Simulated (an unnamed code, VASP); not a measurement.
# Two plane-wave programs on Si4O7

Contents of INCAR:

```
  ALGO = Normal
  EDIFF = 1E-6
  ENCUT = 520
  GGA = PS
  GGA_COMPAT = False
  ISIF = 2
  ISMEAR = 0
  LASPH = True
  LCHARG = True
  LELF = True
  LREAL = False
  LVHAR = True
  LWAVE = False
  NBANDS = 40
  NELM = 120
  PREC = Accurate
  SIGMA = 0.05
```

File KPOINTS:

```
k-points
0
Gamma
  4 4 4
```

Contents of POSCAR:

```
Si4O7
1.0
    5.0280710683      0.0000000000      0.0000000000
    0.0000000000      5.0280710683      0.0000000000
    0.0000000000      0.0000000000      7.0088699743
Si O
4 7
Direct
    0.2980688188      0.2980688188      0.0000000000
    0.2019311812      0.7980688188      0.2500000000
    0.7019311812      0.7019311812      0.5000000000
    0.7980688188      0.2019311812      0.7500000000
    0.3980464015      0.7395636083      0.4283767439
    0.7604363917      0.8980464015      0.6783767439
    0.6019535985      0.2604363917      0.9283767439
    0.7395636083      0.3980464015      0.5716232561
    0.8980464015      0.7604363917      0.3216232561
    0.2459215852      0.5652122882      0.1458589815
    0.1019535985      0.2395636083      0.8216232561
```

Input for the unnamed code:

```yaml
crystal:
  lattice:
    - [5.0280710683, 0.0, 0.0]
    - [0.0, 5.0280710683, 0.0]
    - [0.0, 0.0, 7.0088699743]
  atoms:
    - { symbol: Si, position: [0.2980688188, 0.2980688188, 0.0] }
    - { symbol: Si, position: [0.2019311812, 0.7980688188, 0.25] }
    - { symbol: Si, position: [0.7019311812, 0.7019311812, 0.5] }
    - { symbol: Si, position: [0.7980688188, 0.2019311812, 0.75] }
    - { symbol: O, position: [0.3980464015, 0.7395636083, 0.4283767439] }
    - { symbol: O, position: [0.7604363917, 0.8980464015, 0.6783767439] }
    - { symbol: O, position: [0.6019535985, 0.2604363917, 0.9283767439] }
    - { symbol: O, position: [0.7395636083, 0.3980464015, 0.5716232561] }
    - { symbol: O, position: [0.8980464015, 0.7604363917, 0.3216232561] }
    - { symbol: O, position: [0.2459215852, 0.5652122882, 0.1458589815] }
    - { symbol: O, position: [0.1019535985, 0.2395636083, 0.8216232561] }
basis:
  ecutwfc: 420
kpoints:
  mp_grid: { grid: [4, 4, 4] }
hamiltonian:
  xc: pbesol
  pseudopotentials: { kind: paw, paw: { folder: soft_1 } }
scf:
  occupations: { method: gaussian, width: 0.05 }
output:
  forces: true
  stress: true
  eigenvalues: true
  write_density: true
  write_potential: true
  elf: true
  volumetric_format: npy
```

Change from the starting cell: O vacancy; atom 10 moved 0.125 of the way to it and +0.450 Å across, host rigid.

Alike in both runs: task single point; functional PBEsol; k mesh 4 × 4 × 4; occupations gaussian, width 0.05 eV; no spin polarisation.

```csv
,VASP,unnamed code
version,VASP 6.6.1,unnamed code
potentials or method,"VASP PAW PBE potentials, release 64 (Si, O)","scalar-relativistic, plane waves, PAW"
plane-wave cutoff (eV),520,420
valence electrons in the cell,58,58
```

|  | VASP | unnamed code | unnamed code less VASP |
| --- | --- | --- | --- |
| gap on the k mesh at the Fermi level (eV) | 2.82 | 2.81 | -0.004 |
| least direct gap on the mesh (eV) | 2.88 | 2.87 | -0.003 |
| pressure (GPa) | 4.9 | 4.6 | -0.30 |
| traceless stress, the component that is largest in VASP (GPa) | 9.83 | 9.81 | -0.023 |
| rms of the force components (eV/Å) | 3.903 | 3.894 | -0.0089 |

VASP's potentials were made for PBE, not for PBEsol, and the unnamed code warns of the same on its side. Atom by atom the forces differ by 0.029 eV/Å (rms over components). With one functional, cell and mesh, what is left measures potentials, basis and numerics.

How long it took:

- unnamed code: 12 s of wall time on 4 threads of an Arm Neoverse V1, started by `dft run input.yaml --threads 4 --pin off --max-ram 8192MiB --backend cpu --events-out ev --progress --plain --runs-dir out`.

Each time is that of a single run on a host shared with other jobs, which can slow it. A run may also have computed things that aren't shown. The unnamed code was a development build. These times show the scale of the cost.
